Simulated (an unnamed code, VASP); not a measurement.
# Sb: VASP beside the unnamed code

```xyz
1
Lattice="-1.5050 1.5050 2.5048 1.5050 -1.5050 2.5048 1.5050 1.5050 -2.5048" Properties=species:S:1:pos:R:3 pbc="T T T"
Sb    0.0000    0.0000    0.0000
```

Change from the starting cell: zz strain of +1 %, crystal datasets.

Alike in both runs: task electric field gradients; functional PBEsol; k mesh 19 × 19 × 19; occupations fermi-dirac, width 0.05 eV; no spin polarisation.

```csv
,VASP,unnamed code
version,VASP 6.6.1,unnamed code
potentials or method,"VASP PAW PBE potentials, release 64 (Sb), cutoff 400 eV","all-electron PAW with datasets made for the crystal, scalar-relativistic"
```

```tsv
	VASP	unnamed code	unnamed code less VASP
pressure (GPa)	14.2	14.0	-0.18
traceless stress, the component that is largest in VASP (GPa)	-1.54	-1.41	+0.133
size of Vzz on the site where it differs most (V/Å²)	40.8	41.2	+0.35
```

VASP's potentials were made for PBE, not for PBEsol. The unnamed code ran all-electron here, and VASP with PAW potentials.

Spin-orbit coupling is off throughout.

Cost of the runs:

- unnamed code: 12 s of wall time on 1 thread of an Arm Neoverse V2, started by `dft run input.yaml --threads 1 --pin off --max-ram 3072MiB --backend cpu --events-out ev --progress --plain --runs-dir out`.

Each run was timed once on a host shared with other jobs, which can slow it. A run may also have computed things that aren't shown. The unnamed code was a development build.
